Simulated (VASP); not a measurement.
A run of VASP 6.6.1 is set up as follows.

Contents of INCAR:

```
PREC = Accurate ; ENCUT = 520
EDIFF = 1E-6 ; ISMEAR = 0
SIGMA = 0.02 ; LREAL = False
LASPH = True ; NELM = 100
ALGO = Normal ; ISIF = 2
LWAVE = False ; LCHARG = False
LDIPOL = True ; IDIPOL = 3
DIPOL = 0.5 0.5 0.500 ; GGA = PE
IVDW = 12 ; NBANDS = 19
```

Contents of KPOINTS:

```
Automatic mesh
0
Gamma
  12 12 1
```

The input POSCAR:

```
CCl
1.0
    2.8949532147      0.0000000000      0.0000000000
   -1.4474766074      2.5071030267      0.0000000000
    0.0000000000      0.0000000000     32.0000000000
C Cl
2 2
Direct
    0.3333333333      0.6666666667      0.5079046376
    0.6666666667      0.3333333333      0.4920953624
    0.3333333333      0.6666666667      0.5626018327
    0.6666666667      0.3333333333      0.4373981673
```

Potentials or basis: VASP PAW PBE potentials, release 64 (C, Cl).

Launch:

```console
$ cat potpaw_PBE.64/C/POTCAR potpaw_PBE.64/Cl/POTCAR > POTCAR
$ mpirun -np 1 vasp_std > vasp.out
```

Estimate the dispersion energy per atom.

-0.162 eV.

Predict the largest force.

0.111 eV/Å.

Estimate the band gap on the k mesh.

1.54 eV.

Forces on the atoms (eV/Å):
```
C    0.000  0.000  0.099
C    0.000  0.000 -0.099
Cl   0.000  0.000 -0.111
Cl   0.000  0.000  0.111
```

Timing: the PBE+D3(BJ) single point behind this (4 atoms in its input) took 1.9 min of wall time on one MPI rank of Intel Xeon Platinum 8488C (Sapphire Rapids). The host was shared, so the time is rough.
